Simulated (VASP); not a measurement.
Here is a VASP 6.6.1 calculation.

The input INCAR:

```
  PREC = Accurate
  ENCUT = 400
  EDIFF = 1E-6
  ISMEAR = 0
  SIGMA = 0.05
  LREAL = F
  LASPH = T
  NELM = 120
  ALGO = Normal
  ISIF = 2
  LWAVE = F
  LCHARG = F
  LDIPOL = T
  IDIPOL = 3
  DIPOL = 0.5 0.5 0.385
  GGA = PE
  IVDW = 12
  NBANDS = 26
  GGA_COMPAT = F
  NELMDL = -8
```

File KPOINTS:

```
regular mesh
0
Gamma
  6 6 1
```

File POSCAR:

```
InSb
1.0
    4.6453220799      0.0000000000      0.0000000000
   -2.3226610400      4.0229669299      0.0000000000
    0.0000000000      0.0000000000     19.0491156800
In Sb
2 2
Direct
    0.3333333333      0.6666666667      0.2768925303
    0.8888888889      0.4444444444      0.5327867104
    0.6666666667      0.3333333333      0.2362314385
    0.5555555556      0.7777777778      0.4921256187
```

Potentials or basis: VASP PAW PBE potentials, release 64 (In_d, Sb).

The run is started by

```sh
$ cat potpaw_PBE.64/In_d/POTCAR potpaw_PBE.64/Sb/POTCAR > POTCAR
$ mpirun -np 1 vasp_std > vasp.out
```

Q: Predict the band gap on the k mesh.

A: 0.07 eV.

Q: Estimate the largest force.

A: 0.216 eV/Å.

Q: Estimate the dispersion energy per atom.

A: -0.186 eV.

Forces on the atoms (eV/Å):
```
In   0.023  0.013  0.215
In  -0.005 -0.003 -0.056
Sb  -0.007 -0.004 -0.018
Sb  -0.011 -0.006 -0.141
```

Caveat: the cell differs from its parent crystal (layers slid over each other); semilocal functionals underestimate gaps, and a narrow one can read as zero; spin-orbit coupling is left out, which moves the levels of the heavy elements.

Time and hardware: the PBE+D3(BJ) single point behind this (4 atoms in its input) needed 2.5 min of wall time on one MPI rank of Intel Xeon 8481C. The host was shared with other jobs, which can slow a run.
